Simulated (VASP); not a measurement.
# Ti23O48 (a cell with a defect) in VASP: single point with PBEsol

Aim: the single point of Ti23O48 (a cell with a defect) with PBEsol.

Everything below comes from runs of VASP 6.6.1. Logs are shortened: lines on timing, memory, paths and dates and some standing lists are left out, and cuts for length are marked.

## Step 1: The cell of the first run

The cell holds a defect, 71 atoms: a = 9.183 Å, b = 9.183 Å, c = 8.817 Å, α = 90.00°, β = 90.00°, γ = 90.00°.

## Step 2: Single point, PBEsol

Contents of INCAR:

```
SYSTEM = Ti23O48
  PREC = Accurate
  ENCUT = 520
  EDIFF = 1E-6
  ISMEAR = -1
  SIGMA = 0.05
  LREAL = Auto
  LASPH = .TRUE.
  NELM = 80
  ALGO = Normal
  ISIF = 2
  LWAVE = .FALSE.
  LCHARG = .FALSE.
  GGA = PS
  NELECT = 566.0
  ISYM = 0
  NBANDS = 323
```

Contents of KPOINTS:

```
Automatic mesh
0
Gamma
  1 1 1
  0.25 0.25 0.25
```

Contents of POSCAR:

```
Ti23O48
1.0
    9.1828280000      0.0000000000      0.0000000000
    0.0000000000      9.1828280000      0.0000000000
    0.0000000000      0.0000000000      8.8166120000
Ti O
23 48
Direct
    0.0002280000      0.9995190000      0.0008630000
    0.0004560000      0.9996510000      0.3337420000
    0.0005100000      0.0002420000      0.6665160000
    0.0008740000      0.5003100000      0.9999690000
    0.0003030000      0.5001510000      0.3332240000
    0.0009420000      0.4990940000      0.6665010000
    0.5013980000      0.0001800000      0.0001360000
    0.5002670000      0.0000280000      0.3334240000
    0.5005840000      0.9993060000      0.6667220000
    0.5002410000      0.4997360000      0.0121990000
    0.5004730000      0.5002860000      0.6537600000
    0.2557770000      0.2552970000      0.1724200000
    0.2568070000      0.2558690000      0.4948880000
    0.2473490000      0.2459610000      0.8338710000
    0.2554790000      0.7447050000      0.1671150000
    0.2554880000      0.7451830000      0.4993940000
    0.2561450000      0.7445720000      0.8333420000
    0.7455780000      0.2545730000      0.1670150000
    0.7453340000      0.2551890000      0.4992090000
    0.7449720000      0.2558550000      0.8330550000
    0.7439740000      0.7435730000      0.1720420000
    0.7451320000      0.7442450000      0.4943940000
    0.7544010000      0.7530110000      0.8329520000
    0.1524270000      0.1516540000      0.9985130000
    0.1515650000      0.1507530000      0.3337910000
    0.1525090000      0.1516790000      0.6689400000
    0.1465800000      0.6541930000      0.9979750000
    0.1505600000      0.6518650000      0.3329240000
    0.1468950000      0.6541120000      0.6689050000
    0.6550360000      0.1456810000      0.9978130000
    0.6524550000      0.1498630000      0.3329150000
    0.6548890000      0.1461520000      0.6687600000
    0.6528120000      0.6520320000      0.9989190000
    0.6579880000      0.6571570000      0.3338500000
    0.6526130000      0.6518660000      0.6673880000
    0.3482750000      0.3475450000      0.9992900000
    0.3430370000      0.3421030000      0.3330010000
    0.3481280000      0.3474150000      0.6677090000
    0.3461560000      0.8533760000      0.9977360000
    0.3485030000      0.8497360000      0.3335980000
    0.3461080000      0.8536640000      0.6686150000
    0.8543220000      0.3452570000      0.9975480000
    0.8502860000      0.3477990000      0.3335450000
    0.8543930000      0.3453280000      0.6684290000
    0.8485100000      0.8477330000      0.9978310000
    0.8494780000      0.8486590000      0.3328840000
    0.8486210000      0.8477160000      0.6682370000
    0.0985790000      0.4030450000      0.1662890000
    0.0992240000      0.4034190000      0.5001410000
    0.1007960000      0.4040400000      0.8334380000
    0.0977950000      0.9025110000      0.1657920000
    0.0977130000      0.9024340000      0.5010570000
    0.0984520000      0.9017970000      0.8333870000
    0.6090360000      0.3934420000      0.1466300000
    0.6063230000      0.3915050000      0.5188550000
    0.6005520000      0.3996420000      0.8330340000
    0.5969270000      0.9010200000      0.1661780000
    0.5972380000      0.9015580000      0.5001530000
    0.5962150000      0.8993900000      0.8329900000
    0.4038430000      0.0978530000      0.1662330000
    0.4041200000      0.0983470000      0.5004700000
    0.4048830000      0.0999590000      0.8334770000
    0.3944440000      0.6080660000      0.1471550000
    0.3919830000      0.6058970000      0.5189490000
    0.4004020000      0.5997730000      0.8330730000
    0.9033040000      0.0969750000      0.1659110000
    0.9032640000      0.0968830000      0.5011220000
    0.9025940000      0.0975750000      0.8335340000
    0.9017440000      0.5960890000      0.1661060000
    0.9024200000      0.5964900000      0.5003310000
    0.9002370000      0.5953230000      0.8329600000
```

Potentials or basis: VASP PAW PBE potentials, release 64 (Ti_sv, O).

The run is started by

```console
> cat potpaw_PBE.64/Ti_sv/POTCAR potpaw_PBE.64/O/POTCAR > POTCAR
> mpirun -np 1 vasp_std > vasp.out
```

OUTCAR:

```text
SYSTEM = Ti23O48
   PREC = Accurate
   ENCUT = 520
   EDIFF = 1E-6
   ISMEAR = -1
   LREAL = Auto
   LASPH = .TRUE.
   NELM = 80
   ISIF = 2
   GGA = PS
   NELECT = 566.0
   ISYM = 0

 ion  position               nearest neighbor table
   1  0.000  1.000  0.001-  66 1.93  51 1.93  68 1.95  53 1.95  45 1.97  24 1.98
   2  0.000  1.000  0.334-  52 1.94  67 1.94  66 1.95  51 1.95  46 1.96  25 1.96
   3  0.001  0.000  0.667-  67 1.93  52 1.93  68 1.94  53 1.95  26 1.97  47 1.98
   4  0.001  0.500  1.000-  69 1.94  48 1.94  50 1.94  71 1.95  27 1.95  42 1.96
   5  0.000  0.500  0.333-  70 1.94  69 1.94  48 1.94  49 1.94  28 1.96  43 1.96
   6  0.001  0.499  0.667-  49 1.93  70 1.94  50 1.94  71 1.95  44 1.95  29 1.96
   7  0.501  0.000  0.000-  57 1.93  60 1.94  30 1.94  62 1.95  59 1.95  39 1.96
   8  0.500  0.000  0.333-  61 1.94  60 1.94  58 1.94  57 1.95  31 1.96  40 1.96
   9  0.501  0.999  0.667-  58 1.94  61 1.94  59 1.94  62 1.95  41 1.95  32 1.96
  10  0.500  0.500  0.012-  63 1.83  54 1.83  36 1.98  33 1.98  65 2.04  56 2.05
  11  0.500  0.500  0.654-  64 1.83  55 1.83  35 1.98  38 1.99  65 2.04  56 2.05
  12  0.256  0.255  0.172-  37 1.81  36 1.94  25 1.97  48 1.98  60 1.99  24 2.04  13 2.84
  13  0.257  0.256  0.495-  37 1.81  38 1.93  25 1.97  61 1.98  49 1.98  26 2.05  12 2.84
  14  0.247  0.246  0.834-  24 1.90  26 1.90  36 1.96  38 1.97  62 1.97  50 1.98
  15  0.255  0.745  0.167-  63 1.80  28 1.95  40 1.95  27 1.98  39 1.98  51 2.05
  16  0.255  0.745  0.499-  64 1.80  40 1.95  28 1.95  41 1.98  29 1.98  52 2.05
  17  0.256  0.745  0.833-  65 1.88  39 1.94  41 1.95  29 1.95  27 1.95  53 2.04
[... 40 lines left out ...]
  58  0.597  0.902  0.500-   9 1.94   8 1.94  22 1.98
  59  0.596  0.899  0.833-   9 1.94   7 1.95  23 1.98
  60  0.404  0.098  0.166-   7 1.94   8 1.94  12 1.99
  61  0.404  0.098  0.500-   9 1.94   8 1.94  13 1.98
  62  0.405  0.100  0.833-   7 1.95   9 1.95  14 1.97
  63  0.394  0.608  0.147-  15 1.80  10 1.83
  64  0.392  0.606  0.519-  16 1.80  11 1.83
  65  0.400  0.600  0.833-  17 1.88  11 2.04  10 2.04
  66  0.903  0.097  0.166-   1 1.93   2 1.95  18 2.05
  67  0.903  0.097  0.501-   3 1.93   2 1.94  19 2.05
  68  0.903  0.098  0.834-   3 1.94   1 1.95  20 2.05
  69  0.902  0.596  0.166-   4 1.94   5 1.94  21 1.98
  70  0.902  0.596  0.500-   5 1.94   6 1.94  22 1.98
  71  0.900  0.595  0.833-   4 1.95   6 1.95  23 1.97

IMPORTANT INFORMATION: All symmetrisations will be switched off!
NOSYMM: (Re-)initialisation of all symmetry stuff for point group C_1.

----------------------------------------------------------------------------------------

                                     Primitive cell

  volume of cell :     743.4549

  direct lattice vectors                    reciprocal lattice vectors
     9.182828000  0.000000000  0.000000000     0.108898914  0.000000000  0.000000000
     0.000000000  9.182828000  0.000000000     0.000000000  0.108898914  0.000000000
     0.000000000  0.000000000  8.816612000     0.000000000  0.000000000  0.113422253

  length of vectors
     9.182828000  9.182828000  8.816612000     0.108898914  0.108898914  0.113422253

  position of ions in fractional coordinates (direct lattice)
     0.000228000  0.999519000  0.000863000
     0.000456000  0.999651000  0.333742000
     0.000510000  0.000242000  0.666516000
     0.000874000  0.500310000  0.999969000
     0.000303000  0.500151000  0.333224000
     0.000942000  0.499094000  0.666501000
[... 63 lines left out ...]
     0.902420000  0.596490000  0.500331000
     0.900237000  0.595323000  0.832960000

  ion indices of the primitive-cell ions
   primitive index   ion index
                 1           1
                 2           2
                 3           3
                 4           4
                 5           5
                 6           6
[... 63 lines left out ...]
                70          70
                71          71

----------------------------------------------------------------------------------------

 KPOINTS: Automatic mesh

Automatic generation of k-mesh.
 Grid dimensions read from file:
 generate k-points for:    1    1    1

 Generating k-lattice:

  Cartesian coordinates                     Fractional coordinates (reciprocal lattice)
     0.108898914  0.000000000  0.000000000     1.000000000  0.000000000  0.000000000
     0.000000000  0.108898914  0.000000000     0.000000000  1.000000000  0.000000000
     0.000000000  0.000000000  0.113422253     0.000000000  0.000000000  1.000000000

  Length of vectors
     0.108898914  0.108898914  0.113422253

  Shift w.r.t. Gamma in fractional coordinates (k-lattice)
     0.250000000  0.250000000  0.250000000

 Subroutine IBZKPT returns following result:
 ===========================================

 Found      4 irreducible k-points:

 Following reciprocal coordinates:
            Coordinates               Weight
  0.250000  0.250000  0.250000      2.000000
 -0.250000  0.250000  0.250000      2.000000
 -0.250000 -0.250000  0.250000      2.000000
  0.250000 -0.250000  0.250000      2.000000
   k-points           NKPTS =      4   k-points in BZ     NKDIM =      4   number of bands    NBANDS=    323
   number of dos      NEDOS =    301   number of ions     NIONS =     71
   total plane-waves  NPLWV = 343000
   dimension x,y,z NGX =    70 NGY =   70 NGZ =   70
   dimension x,y,z NGXF=   140 NGYF=  140 NGZF=  140
   ions per type =              23  48
   NGX,Y,Z   is equivalent  to a cutoff of  12.67, 12.67, 13.20 a.u.
   NGXF,Y,Z  is equivalent  to a cutoff of  25.35, 25.35, 26.40 a.u.
 SYSTEM =  Ti23O48
   PREC   = accura    normal or accurate (medium, high low for compatibility)
   ISTART =      0    job   : 0-new  1-cont  2-samecut
   ICHARG =      2    charge: 1-file 2-atom 10-const
   ISPIN  =      1    spin polarized calculation?
   LNONCOLLINEAR =      F non collinear calculations
   LSORBIT =      F    spin-orbit coupling
   LASPH  =      T    aspherical Exc in radial PAW
   ENCUT  =  520.0 eV  38.22 Ry    6.18 a.u.  17.07 17.07 16.39*2*pi/ulx,y,z
   NELM   =     80;   NELMIN=  2; NELMDL= -5     # of ELM steps
   EDIFF  = 0.1E-05   stopping-criterion for ELM
   LREAL  =      T    real-space projection
   EDIFFG = 0.1E-04   stopping-criterion for IOM
   NSW    =      0    number of steps for IOM
   IBRION =     -1    ionic relax: 0-MD 1-quasi-New 2-CG
   NFREE  =      0    steps in history (QN), initial steepest desc. (CG)
   ISIF   =      2    stress and relaxation
   ISYM   =      0    0-nonsym 1-usesym 2-fastsym
   POTIM  = 0.5000    time-step for ionic-motion
   TEBEG  =    0.0;   TEEND  =   0.0 temperature during run
   PSTRESS=    0.0 pullay stress
   NELECT =     566.0000    total number of electrons
   NUPDOWN=      -1.0000    fix difference up-down
   EMIN   =  10.00;   EMAX   =-10.00  energy-range for DOS
   EFERMI =   0.00;   METHOD = LEGACY
   ISMEAR =    -1;   SIGMA  =   0.05  broadening in eV -4-tet -1-fermi 0-gaus
   EFERMI_NEDOS =   21; number of points for ismear=-14 and -15
   IALGO  =     38    algorithm
   IMIX   =      4    mixing-type and parameters
     AMIX     =   0.40;   BMIX     =  1.00
     AMIX_MAG =   1.60;   BMIX_MAG =  1.00
  volume/ion in A,a.u.               =      10.47        70.66
  Fermi-wavevector in a.u.,A,eV,Ry     =   1.494842  2.824843 30.402954  2.234554
  Thomas-Fermi vector in A             =   2.607064
   LORBIT       =      0    0 simple, 1 ext, 2 COOP (PROOUT), +10 PAW based schemes
   GGA     = PS    functional components
   LHFCALC =     F    Hartree Fock is set to
   AEXX    =    0.0000 exact exchange contribution
   IVDW    =     0    specifies the selected vdW correction
   LEPSILON=     F    determine dielectric tensor
   LRPA    =     F    only Hartree local field effects (RPA)
 non-spin polarized calculation
  energy-cutoff  :      520.00
  volume of cell :      743.45
 maximum number of plane-waves:     20027
 NGX is ok and might be reduce to    70

 number of electron     565.9999969 magnetization

 Free energy of the ion-electron system (eV)
  ---------------------------------------------------
  ext. energy  EPLUGINS =         0.00000000
  ---------------------------------------------------
  free energy    TOTEN  =      -642.18763417 eV

  energy without entropy =     -642.13811150  energy(sigma->0) =     -642.16287284

 E-fermi :   4.1783     XC(G=0): -11.6320

 val. band max:        4.0014856042   @ k =  -0.2500  -0.2500   0.2500
 cond. band min:       4.3172762166   @ k =  -0.2500   0.2500   0.2500
 fundamental gap:      0.3157906123
 Fermi energy:         4.1782693372

 k-point     1 :       0.2500    0.2500    0.2500
  band No.  band energies     occupation
      1     -52.2906      2.00000
      2     -52.2898      2.00000
      3     -52.2182      2.00000
      4     -52.2180      2.00000
      5     -52.1957      2.00000
      6     -52.1956      2.00000
[... 1181 lines left out ...]
    294       6.9030      0.00000
    295       6.9322      0.00000
 [bands above 295 left out]

------------------------ aborting loop because EDIFF is reached ----------------------------------------

  FORCE on cell =-STRESS in cart. coord.  units (eV):
  Direction    XX          YY          ZZ          XY          YZ          ZX
  --------------------------------------------------------------------------------------
  -------------------------------------------------------------------------------------
  Total       29.8385816     29.8518939     30.6671634     -2.2780842      0.0439091      0.0646293
  in kB       64.3034284     64.3321170     66.0890580     -4.9093695      0.0946259      0.1392789
  external PRESSURE =      64.9082011 kB  Pullay stress =       0.0000000 kB

 VOLUME and BASIS-vectors are now :
 -----------------------------------------------------------------------------
  energy-cutoff  :      520.00
  volume of cell :      743.45
      direct lattice vectors                 reciprocal lattice vectors
     9.182828000  0.000000000  0.000000000     0.108898914  0.000000000  0.000000000
     0.000000000  9.182828000  0.000000000     0.000000000  0.108898914  0.000000000
     0.000000000  0.000000000  8.816612000     0.000000000  0.000000000  0.113422253

 POSITION                                       TOTAL-FORCE (eV/Angst)
 -----------------------------------------------------------------------------------
      0.00209      9.17841      0.00761         0.010780     -0.005890      0.012712
      0.00419      9.17962      2.94247         0.012976      0.007578     -0.005913
      0.00468      0.00222      5.87641         0.010982      0.001561     -0.002106
      0.00803      4.59426      8.81634        -0.041895     -0.052676     -0.016267
      0.00278      4.59280      2.93791         0.001793     -0.010549     -0.016159
      0.00865      4.58309      5.87628         0.037494      0.039926      0.021510
[... 63 lines left out ...]
      8.28677      5.47747      4.41122        -0.040510      0.006251     -0.014475
      8.26672      5.46675      7.34389         0.002425      0.036600      0.013316
 -----------------------------------------------------------------------------------
    total drift:                                0.010443      0.002128      0.048038

  FREE ENERGIE OF THE ION-ELECTRON SYSTEM (eV)
  ---------------------------------------------------
  free  energy   TOTEN  =      -642.1876341692 eV

  energy  without entropy=     -642.1381115048  energy(sigma->0) =     -642.16287284
```

Wall time 75 min (1 thread of AMD EPYC 7R13 (Zen 3), shared host); peak memory 1 GiB.

What came out:

```
Free energy   : -642.1876 eV
Largest force : 0.123 eV/Å
```

Forces on the atoms (eV/Å):
```
Ti   0.011 -0.006  0.013
Ti   0.013  0.008 -0.006
Ti   0.011  0.002 -0.002
Ti  -0.042 -0.053 -0.016
Ti   0.002 -0.011 -0.016
Ti   0.037  0.040  0.022
Ti  -0.052 -0.046 -0.014
Ti   0.007  0.003 -0.014
Ti   0.046  0.048  0.016
Ti   0.012 -0.007 -0.065
Ti  -0.018 -0.016  0.070
Ti  -0.026 -0.021 -0.088
Ti  -0.029 -0.026  0.080
Ti   0.020  0.029 -0.016
Ti  -0.016  0.083 -0.029
Ti  -0.074  0.002  0.027
Ti  -0.041  0.038 -0.009
Ti   0.087 -0.020 -0.021
Ti   0.024 -0.091  0.030
Ti   0.034 -0.044 -0.006
Ti   0.029  0.028 -0.096
Ti   0.031  0.036  0.113
Ti  -0.032 -0.021  0.026
O   -0.015 -0.016 -0.005
O   -0.016 -0.016 -0.017
O   -0.009 -0.005 -0.054
O    0.016  0.012 -0.001
O   -0.011 -0.004  0.012
O   -0.027  0.011  0.000
O    0.012  0.021  0.000
O   -0.003 -0.010  0.005
O    0.006 -0.027  0.007
O    0.003  0.005 -0.057
O   -0.078 -0.079 -0.030
O    0.002  0.002 -0.003
O    0.006  0.007 -0.008
O    0.081  0.080  0.029
O    0.003  0.002  0.053
O   -0.007  0.028 -0.006
O   -0.002  0.002 -0.014
O   -0.011 -0.015 -0.003
O    0.021 -0.004  0.001
O    0.017  0.007 -0.015
O   -0.013 -0.008  0.002
O    0.004  0.002  0.050
O    0.004  0.002  0.014
O    0.009  0.014 -0.005
O    0.043 -0.005  0.017
O    0.019 -0.019 -0.024
O    0.003 -0.039 -0.003
O    0.050 -0.046  0.020
O    0.038 -0.044 -0.021
O    0.050 -0.053  0.004
O   -0.068  0.004  0.076
O    0.004  0.058 -0.055
O   -0.021  0.025  0.002
O    0.013 -0.014  0.038
O    0.004 -0.035 -0.009
O    0.040 -0.002  0.019
O   -0.010  0.043  0.011
O   -0.015  0.017 -0.031
O   -0.033 -0.002 -0.008
O   -0.006 -0.058  0.077
O    0.061  0.000 -0.060
O    0.020 -0.017  0.005
O   -0.044  0.048  0.012
O   -0.059  0.053 -0.036
O   -0.056  0.057 -0.013
O   -0.022  0.023  0.027
O   -0.041  0.006 -0.014
O    0.002  0.037  0.013
```

Caveat: the cell carries a net charge on a neutralising background, which shifts energy and pressure; the cell is charged against a uniform background, so pressure and absolute levels hang on convention; the PAW data sets were made with another functional, which shifts forces and pressure a little.
